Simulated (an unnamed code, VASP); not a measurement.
## LiTaO3: VASP beside the unnamed code

```
CELL_PARAMETERS angstrom
2.56698 1.48205 4.60543
-2.56698 1.48205 4.60543
0.00000 -2.96409 4.60543
ATOMIC_POSITIONS crystal
Li 0.71677 0.71677 0.71677
Li 0.21677 0.21677 0.21677
Ta 0.00054 0.00054 0.00054
Ta 0.50054 0.50054 0.50054
O 0.77554 0.38568 0.13327
O 0.88568 0.27554 0.63327
O 0.63327 0.88568 0.27554
O 0.27554 0.63327 0.88568
O 0.38568 0.13327 0.77554
O 0.13327 0.77554 0.38568
```

Alike in both runs: task relaxation of cell and atoms; functional PBE; k mesh 6 × 6 × 6; occupations gaussian, width 0.1 eV; no spin polarisation.

|  | VASP | unnamed code |
| --- | --- | --- |
| version | VASP 6.6.1 | unnamed code |
| potentials or method | VASP PAW PBE potentials, release 64 (Li_sv, Ta_pv, O) | scalar-relativistic, plane waves, PAW |
| plane-wave cutoff (eV) | 750 | 420 |
| valence electrons in the cell | 64 | 68 |

The unnamed code gave:

```
gap on the k mesh at the Fermi level, each at its own relaxed structure (eV)  : 3.79
relaxed volume (Å³/atom)                                                      : 10.82
relaxed length of the cell vector where the two differ most in proportion (Å) : 5.526
```

**Question.** Estimate VASP's values.

**Answer.** gap on the k mesh at the Fermi level, each at its own relaxed structure (eV): 3.73; relaxed volume (Å³/atom): 10.81; relaxed length of the cell vector where the two differ most in proportion (Å): 5.527.

VASP's potentials hold 64 valence electrons a cell and the unnamed code's 68, so a difference there can come from the potentials and not from the codes.

Neither program's run includes spin-orbit coupling.

Run times:

- unnamed code: 57 s of wall time on 1 thread of an Intel Xeon Platinum 8375C (Ice Lake), started by `dft run input.yaml --threads 1 --pin off --max-ram 2560MiB --backend cpu --events-out ev --progress --plain --runs-dir out`.

Each time is that of a single run on a shared host, so it is rough. The unnamed code's time covers its whole relaxation, of 5 steps. The unnamed code was a development build.
